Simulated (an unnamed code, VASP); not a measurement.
# PtICl: VASP beside the unnamed code

```
CELL_PARAMETERS angstrom
3.95326 0.00000 0.01220
0.00000 5.63000 0.00000
-0.04974 0.00000 7.32235
ATOMIC_POSITIONS crystal
Pt 0.24918 0.25000 0.36327
Pt 0.75082 0.75000 0.63673
I 0.75083 0.25000 0.62928
I 0.24917 0.75000 0.37072
Cl 0.74792 0.25000 0.16116
Cl 0.25208 0.75000 0.83884
```

Change from the starting cell: species swapped into the TiSCl type (P2_1/m, No. 11).

Alike in both runs: functional PBE; k mesh 3 × 2 × 2; occupations gaussian, width 0.15 eV; no spin polarisation.

The unnamed code relaxed the structure, and its values are those at the end. VASP's run is a single point on that final structure, the one shown.

```csv
,VASP,unnamed code
version,VASP 6.6.1,unnamed code
potentials or method,"VASP PAW PBE potentials, release 64 (Pt, I, Cl), cutoff 520 eV","scalar-relativistic, plane waves, PAW"
valence electrons in the cell,48,84
```

|  | VASP | unnamed code | unnamed code less VASP |
| --- | --- | --- | --- |
| gap on the k mesh at the Fermi level (eV) | none | none | - |
| pressure (GPa) | -0.2 | 0.0 | +0.18 |
| rms of the force components (eV/Å) | 0.007 | 0.004 | -0.0034 |

A gap of «none» marks a metal or a gap that the smearing closes. With one functional, cell and mesh, what is left measures potentials, basis and numerics. VASP's potentials hold 48 valence electrons a cell and the unnamed code's 84, so a difference there can come from the potentials and not from the codes.

The k mesh is coarse, so the values compare programs but aren't converged. Spin-orbit coupling is off throughout.

How long it took:

|  | VASP | unnamed code |
| --- | --- | --- |
| wall time | not given | 63 s |
| run on | 1 core | 1 thread |
| processor | Intel Xeon 8259CL | Intel Xeon at 2.7 GHz |
| launch command | `mpirun -np 1 vasp_std > vasp.out` | `dft run input.yaml --threads 1 --pin off --max-ram 2560MiB --backend cpu --events-out ev --progress --plain --runs-dir out` |

Each run was timed once on a host shared with other jobs, which can slow it. The unnamed code's time covers its whole relaxation, of 7 steps. The unnamed code was a development build. These times show the scale of the cost.
